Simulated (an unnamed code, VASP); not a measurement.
# Two plane-wave programs on HfB2

```
Hf B
1.0
     3.10367    0.00000    0.00000
    -1.55184    2.68786    0.00000
     0.00000    0.00000    3.42028
Hf B
1 2
Cartesian
  0.0000 0.0000 0.0000
  0.0000 1.7919 1.7101
  1.5518 0.8960 1.7101
```

Alike in both runs: functional LDA; k mesh 15 × 15 × 10; occupations gaussian, width 0.1 eV; no spin polarisation.

The unnamed code relaxed the structure, and its values are those at the end. VASP's run is a single point on that final structure, the one shown.

```csv
,VASP,unnamed code
version,VASP 6.6.1,unnamed code
potentials or method,"VASP PAW LDA potentials, release 64 (Hf_pv, B), cutoff 500 eV","scalar-relativistic, plane waves, PAW"
valence electrons in the cell,16,32
```

The unnamed code gave:

```
gap on the k mesh at the Fermi level (eV) : none
pressure (GPa)                            : 0.0
```

Task: Estimate VASP's values.

Result: gap on the k mesh at the Fermi level (eV): none; pressure (GPa): 0.7.

LDA's correlation is that of Perdew and Zunger in VASP and of Perdew and Wang (1992) in the unnamed code. A gap of «none» marks a metal or a gap that the smearing closes. VASP's potentials hold 16 valence electrons a cell and the unnamed code's 32, so a difference there can come from the potentials and not from the codes.

Spin-orbit coupling is off throughout.

How long it took:

- unnamed code: 11 s of wall time on 4 threads of an Intel Xeon Platinum 8488C (Sapphire Rapids), started by `dft run input.yaml --threads 4 --pin off --max-ram 10240MiB --backend cpu --events-out ev --progress --plain --runs-dir out`.

Each time is that of a single run on a host shared with other jobs, which can slow it. The unnamed code's time covers its whole relaxation, of 5 steps. The unnamed code was a development build. These times show the scale of the cost.
